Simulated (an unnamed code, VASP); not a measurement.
## SiAu: VASP beside the unnamed code

INCAR

```
SYSTEM = SiAu
PREC = Accurate
ENCUT = 520
EDIFF = 1E-6
ISMEAR = 0
SIGMA = 0.1
LREAL = Auto
LASPH = .TRUE.
NELM = 80
ALGO = Normal
ISIF = 2
LWAVE = .FALSE.
LCHARG = .FALSE.
GGA = PE
NBANDS = 108
LUSENCCL = .FALSE.
```

KPOINTS

```
regular mesh
0
G
  4 4 5
  0 0 0
```

File POSCAR:

```
SiAu
1.0
    7.4828020000     -0.1664040000     -0.0081680000
   -0.1506290000      7.7478460000      0.7496730000
   -0.0140460000      0.7898590000      7.7259130000
Si Au
12 12
Direct
    0.6400814406      0.2419710967      0.1170362301
    0.4574585695      0.3921397307      0.2888562713
    0.2071816625      0.9629503465      0.1813013316
    0.8942024460      0.3826288347      0.5159866594
    0.4688307191      0.8312603507      0.7536157017
    0.7511467828      0.0737982861      0.7797389320
    0.8823337762      0.8691590319      0.0280094137
    0.1745101299      0.4277080269      0.1495042878
    0.7768537913      0.1185520638      0.4231840470
    0.7868609903      0.7953255860      0.4693774056
    0.7607830793      0.7077825041      0.8021160069
    0.0719631299      0.7645604248      0.6391846597
    0.3503917205      0.8120594277      0.4480415988
    0.7990046321      0.3846153978      0.8288441960
    0.1829991779      0.4490284701      0.6631463409
    0.0224986795      0.6336188586      0.3014568401
    0.9775129696      0.1752372448      0.1243175971
    0.4433815860      0.5079090038      0.9316022641
    0.5586015661      0.5066589877      0.5538581868
    0.4677845882      0.0251567804      0.9889774805
    0.6376897859      0.6957281139      0.2080457990
    0.1852093942      0.7633716099      0.9525891149
    0.0836801046      0.0979720704      0.6144731953
    0.4577485227      0.1423725588      0.5609351157
```

Input for the unnamed code:

```yaml
crystal:
  lattice:
    - [7.482802, -0.166404, -0.008168]
    - [-0.150629, 7.747846, 0.749673]
    - [-0.014046, 0.789859, 7.725913]
  atoms:
    - { symbol: Si, position: [0.6400814406, 0.2419710967, 0.1170362301] }
    - { symbol: Si, position: [0.4574585695, 0.3921397307, 0.2888562713] }
    - { symbol: Si, position: [0.2071816625, 0.9629503465, 0.1813013316] }
    - { symbol: Si, position: [0.894202446, 0.3826288347, 0.5159866594] }
    - { symbol: Si, position: [0.4688307191, 0.8312603507, 0.7536157017] }
    - { symbol: Si, position: [0.7511467828, 0.0737982861, 0.779738932] }
    - { symbol: Si, position: [0.8823337762, 0.8691590319, 0.0280094137] }
    - { symbol: Si, position: [0.1745101299, 0.4277080269, 0.1495042878] }
    - { symbol: Si, position: [0.7768537913, 0.1185520638, 0.423184047] }
    - { symbol: Si, position: [0.7868609903, 0.795325586, 0.4693774056] }
    - { symbol: Si, position: [0.7607830793, 0.7077825041, 0.8021160069] }
    - { symbol: Si, position: [0.0719631299, 0.7645604248, 0.6391846597] }
    - { symbol: Au, position: [0.3503917205, 0.8120594277, 0.4480415988] }
    - { symbol: Au, position: [0.7990046321, 0.3846153978, 0.828844196] }
    - { symbol: Au, position: [0.1829991779, 0.4490284701, 0.6631463409] }
    - { symbol: Au, position: [0.0224986795, 0.6336188586, 0.3014568401] }
    - { symbol: Au, position: [0.9775129696, 0.1752372448, 0.1243175971] }
    - { symbol: Au, position: [0.443381586, 0.5079090038, 0.9316022641] }
    - { symbol: Au, position: [0.5586015661, 0.5066589877, 0.5538581868] }
    - { symbol: Au, position: [0.4677845882, 0.0251567804, 0.9889774805] }
    - { symbol: Au, position: [0.6376897859, 0.6957281139, 0.208045799] }
    - { symbol: Au, position: [0.1852093942, 0.7633716099, 0.9525891149] }
    - { symbol: Au, position: [0.0836801046, 0.0979720704, 0.6144731953] }
    - { symbol: Au, position: [0.4577485227, 0.1423725588, 0.5609351157] }
basis:
  ecutwfc: 420
kpoints:
  mp_grid: { grid: [4, 4, 5] }
hamiltonian:
  xc: pbe
scf:
  occupations: { method: gaussian, width: 0.1 }
  n_extra_bands: 12
output:
  forces: true
  stress: true
  eigenvalues: true
  populations: true
  dos:
    method: { smearing: { sigma: 0.1, scheme: gaussian } }
    projected: true
    de: 0.02
```

Alike in both runs: task single point; functional PBE; k mesh 4 × 4 × 5; occupations gaussian, width 0.1 eV; no spin polarisation.

|  | VASP | unnamed code |
| --- | --- | --- |
| version | VASP 6.6.1 | unnamed code |
| potentials or method | VASP PAW PBE potentials, release 64 (Si, Au) | scalar-relativistic, plane waves, PAW |
| plane-wave cutoff (eV) | 520 | 420 |
| valence electrons in the cell | 180 | 276 |

|  | VASP | unnamed code | unnamed code less VASP |
| --- | --- | --- | --- |
| gap on the k mesh at the Fermi level (eV) | none | none | - |
| rms of the force components (eV/Å) | 0.078 | 0.078 | +0.0001 |

Atom by atom the forces differ by 0.002 eV/Å (rms over components). A gap of «none» marks a metal or a gap that the smearing closes. VASP's potentials hold 180 valence electrons a cell and the unnamed code's 276, so a difference there can come from the potentials and not from the codes.

Neither program's run includes spin-orbit coupling.

How long it took:

|  | VASP | unnamed code |
| --- | --- | --- |
| wall time | not given | 228 s |
| run on | 1 MPI rank | 2 threads |
| processor | AMD EPYC 7R13 (Zen 3) | Arm Neoverse V2 |
| GPUs | 1 NVIDIA H100 GPU | none |
| launch command | `mpirun -np 1 vasp_std > vasp.out` | `dft run input.yaml --threads 2 --pin off --max-ram 5120MiB --backend cpu --events-out ev --progress --plain --runs-dir out` |

Each time is that of a single run on a host shared with other jobs, which can slow it. A time includes anything else that the run computed. The unnamed code was a development build.
